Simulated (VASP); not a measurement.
# PtSe2 in VASP: single point with PBE+D3(BJ)

Aim: the single point of PtSe2 with PBE+D3(BJ).

Everything below comes from runs of VASP 6.6.1. Logs are shortened: lines on timing, memory, paths and dates and some standing lists are left out, and cuts for length are marked.

### 1 The cell of the first run

The cell holds a slab with vacuum, 6 atoms: a = 3.707 Å, b = 3.707 Å, c = 43.198 Å, α = 90.00°, β = 90.00°, γ = 120.00°.

### 2 Single point, PBE+D3(BJ)

INCAR

```
ALGO     = Normal         # electronic algorithm
DIPOL    = 0.5 0.5 0.500
EDIFF    = 1E-6           # SCF threshold, eV
ENCUT    = 520            # plane-wave cutoff, eV
GGA      = PE             # functional
IDIPOL   = 3            
ISIF     = 2              # what is computed and relaxed
ISMEAR   = 0              # smearing method
IVDW     = 12             # dispersion correction
LASPH    = True           # aspherical terms in the spheres
LCHARG   = False          # write CHGCAR
LDIPOL   = True         
LREAL    = False          # projectors in reciprocal space
LWAVE    = False          # write WAVECAR
NBANDS   = 31             # bands
NELM     = 60             # most SCF steps
PREC     = Accurate       # precision mode
SIGMA    = 0.02           # smearing width, eV
```

KPOINTS

```
k-points
0
Gamma
  12 12 1
```

POSCAR

```
PtSe2
1.0
    3.7068661496      0.0000000000      0.0000000000
   -1.8534330748      3.2102402540      0.0000000000
    0.0000000000      0.0000000000     43.1977133350
Se Pt
4 2
Direct
    0.6666666667      0.3333333333      0.3969035292
    0.3333333333      0.6666666667      0.4581959535
    0.3333333333      0.6666666667      0.5418040533
    0.6666666667      0.3333333333      0.6030965107
    0.0000000000      0.0000000000      0.4276108747
    0.0000000000      0.0000000000      0.5723890785
```

Potentials or basis: VASP PAW PBE potentials, release 64 (Se, Pt).

The run is started by

```
> cat potpaw_PBE.64/Se/POTCAR potpaw_PBE.64/Pt/POTCAR > POTCAR
> mpirun -np 1 vasp_std > vasp.out
```

OUTCAR:

```text
EDIFF = 1E-6
   ENCUT = 520
   GGA = PE
   ISIF = 2
   ISMEAR = 0
   IVDW = 12
   LASPH = True
   LREAL = False
   NELM = 60
   PREC = Accurate
 IVDW          = 12

 ion  position               nearest neighbor table
   1  0.667  0.333  0.397-   5 2.52   5 2.52   5 2.52
   2  0.333  0.667  0.458-   5 2.52   5 2.52   5 2.52
   3  0.333  0.667  0.542-   6 2.52   6 2.52   6 2.52
   4  0.667  0.333  0.603-   6 2.52   6 2.52   6 2.52
   5  0.000  0.000  0.428-   2 2.52   2 2.52   2 2.52   1 2.52   1 2.52   1 2.52
   6  0.000  0.000  0.572-   3 2.52   3 2.52   3 2.52   4 2.52   4 2.52   4 2.52

  LATTYP: Found a hexagonal cell.
 ALAT       =     3.7068661496
 C/A-ratio  =    11.6534321963

  Lattice vectors:

 A1 = (   3.7068661496,   0.0000000000,   0.0000000000)
 A2 = (  -1.8534330748,   3.2102402540,   0.0000000000)
 A3 = (   0.0000000000,   0.0000000000,  43.1977133350)

Analysis of symmetry for initial positions (statically):
=====================================================================
 Subroutine PRICEL returns:
 Original cell was already a primitive cell.

 Routine SETGRP: Setting up the symmetry group for a
 hexagonal supercell.

 Subroutine GETGRP returns: Found 12 space group operations
 (whereof 12 operations were pure point group operations)
 out of a pool of 24 trial point group operations.

The static configuration has the point symmetry D_3h.

Analysis of symmetry for dynamics (positions and initial velocities):
=====================================================================
 Subroutine PRICEL returns:
 Original cell was already a primitive cell.

 Routine SETGRP: Setting up the symmetry group for a
 hexagonal supercell.

 Subroutine GETGRP returns: Found 12 space group operations
 (whereof 12 operations were pure point group operations)
 out of a pool of 24 trial point group operations.

The dynamic configuration has the point symmetry D_3h.

 Subroutine INISYM returns: Found 12 space group operations
 (whereof 12 operations are pure point group operations),
 and found     1 'primitive' translations

----------------------------------------------------------------------------------------

                                     Primitive cell

  volume of cell :     514.0498

  direct lattice vectors                    reciprocal lattice vectors
     3.706866150  0.000000000  0.000000000     0.269769654  0.155751583  0.000000000
[... 98 lines left out ...]
   PSTRESS=    0.0 pullay stress
   NELECT =      44.0000    total number of electrons
   NUPDOWN=      -1.0000    fix difference up-down
   EMIN   =  10.00;   EMAX   =-10.00  energy-range for DOS
   EFERMI =   0.00;   METHOD = LEGACY
   ISMEAR =     0;   SIGMA  =   0.02  broadening in eV -4-tet -1-fermi 0-gaus
   EFERMI_NEDOS =   21; number of points for ismear=-14 and -15
   IALGO  =     38    algorithm
   IMIX   =      4    mixing-type and parameters
     AMIX     =   0.40;   BMIX     =  1.00
     AMIX_MAG =   1.60;   BMIX_MAG =  1.00
  volume/ion in A,a.u.               =      85.67       578.16
  Fermi-wavevector in a.u.,A,eV,Ry     =   0.721479  1.363399  7.082277  0.520533
  Thomas-Fermi vector in A             =   1.811198
   LORBIT       =      0    0 simple, 1 ext, 2 COOP (PROOUT), +10 PAW based schemes
   GGA     = PE    functional components
   LHFCALC =     F    Hartree Fock is set to
   AEXX    =    0.0000 exact exchange contribution
   IVDW    =    12    specifies the selected vdW correction
   LEPSILON=     F    determine dielectric tensor
   LRPA    =     F    only Hartree local field effects (RPA)
 non-spin polarized calculation
 Gauss-broadening in eV      SIGMA  =   0.02
  energy-cutoff  :      520.00
  volume of cell :      514.05
 maximum number of plane-waves:     13902
 NGX is ok and might be reduce to    28

 dipolmoment           0.000000      0.000000      0.000000 electrons x Angstroem

 number of electron      43.9999997 magnetization

 dipolmoment           0.000000      0.000000     -0.000000 electrons x Angstroem

 Free energy of the ion-electron system (eV)
  ---------------------------------------------------
  ext. energy  EPLUGINS =         0.00000000
  ---------------------------------------------------
  free energy    TOTEN  =       -28.53613516 eV

  energy without entropy =      -28.53613516  energy(sigma->0) =      -28.53613516

 E-fermi :  -2.5910     XC(G=0):  -2.9393

 val. band max:       -2.7357046818   @ k =   0.0833   0.0833   0.0000
 cond. band min:      -1.8354254720   @ k =   0.2500   0.0000   0.0000
 fundamental gap:      0.9002792099
 Fermi energy:        -2.5909815919

 k-point     1 :       0.0000    0.0000    0.0000
  band No.  band energies     occupation
      1     -17.1127      2.00000
      2     -17.0617      2.00000
      3     -15.3728      2.00000
      4     -15.2696      2.00000
      5      -8.3614      2.00000
      6      -8.1308      2.00000
[... 635 lines left out ...]
     30       4.9182      0.00000
     31       5.4555      0.00000

------------------------ aborting loop because EDIFF is reached ----------------------------------------

 vacuum level on the upper side and lower side of the slab       (xc-potential included)        -0.125        -0.125

 Edisp (eV)   -2.03933

 E8    (eV) :    -0.9053

  FORCE on cell =-STRESS in cart. coord.  units (eV):
  Direction    XX          YY          ZZ          XY          YZ          ZX
  --------------------------------------------------------------------------------------
  -------------------------------------------------------------------------------------
  Total      -0.04877    -0.04877    -0.06427     0.00000     0.00000     0.00000
  in kB      -0.15201    -0.15201    -0.20033     0.00000     0.00000     0.00000
  external pressure =       -0.17 kB  Pullay stress =        0.00 kB

 VOLUME and BASIS-vectors are now :
 -----------------------------------------------------------------------------
  energy-cutoff  :      520.00
  volume of cell :      514.05
      direct lattice vectors                 reciprocal lattice vectors
     3.706866150  0.000000000  0.000000000     0.269769654  0.155751583  0.000000000
    -1.853433075  3.210240254  0.000000000     0.000000000  0.311503165  0.000000000
     0.000000000  0.000000000 43.197713335     0.000000000  0.000000000  0.023149373

 POSITION                                       TOTAL-FORCE (eV/Angst)
 -----------------------------------------------------------------------------------
      1.85343      1.07008     17.14532        -0.000000      0.000000      0.005812
     -0.00000      2.14016     19.79302         0.000000     -0.000000      0.006854
     -0.00000      2.14016     23.40470         0.000000     -0.000000     -0.006854
      1.85343      1.07008     26.05239        -0.000000      0.000000     -0.005812
      0.00000      0.00000     18.47181        -0.000000     -0.000000     -0.005915
      0.00000      0.00000     24.72590        -0.000000     -0.000000      0.005915
 -----------------------------------------------------------------------------------
    total drift:                               -0.000000      0.000000      0.000213

  FREE ENERGIE OF THE ION-ELECTRON SYSTEM (eV)
  ---------------------------------------------------
  free  energy   TOTEN  =       -30.5754625987 eV

  energy  without entropy=      -30.5754625987  energy(sigma->0) =      -30.57546260

 vacuum level on the upper side and lower side of the slab         2.527         2.527
```

It took 18 min on 1 thread of Intel Xeon 8259CL, shared host; peak memory 0.73 GiB.

Results:

| Property | Result |
| --- | --- |
| Free energy | -30.5755 eV |
| Largest force | 0.007 eV/Å |
| Band gap on the k mesh | 0.90 eV (least direct gap 1.16 eV) |
| Dispersion energy per atom | -0.340 eV |

Forces on the atoms (eV/Å):
```
Se   0.000  0.000  0.006
Se   0.000  0.000  0.007
Se   0.000  0.000 -0.007
Se   0.000  0.000 -0.006
Pt   0.000  0.000 -0.006
Pt   0.000  0.000  0.006
```

Levels at points of the mesh, in eV from the valence-band top:
| k point | band 19 | band 20 | band 21 | band 22 | band 23 | band 24 | band 25 | band 26 |
| --- | --- | --- | --- | --- | --- | --- | --- | --- |
| (0.00, 0.00, 0.00) | -0.34 | -0.34 | -0.27 | -0.27 | 2.61 | 2.61 | 2.71 | 2.71 |
| (0.50, 0.00, 0.00) | -2.13 | -2.07 | -1.99 | -1.50 | 1.88 | 2.32 | 2.35 | 2.46 |

Caveat: spin-orbit coupling is left out, which moves the levels of the heavy elements.
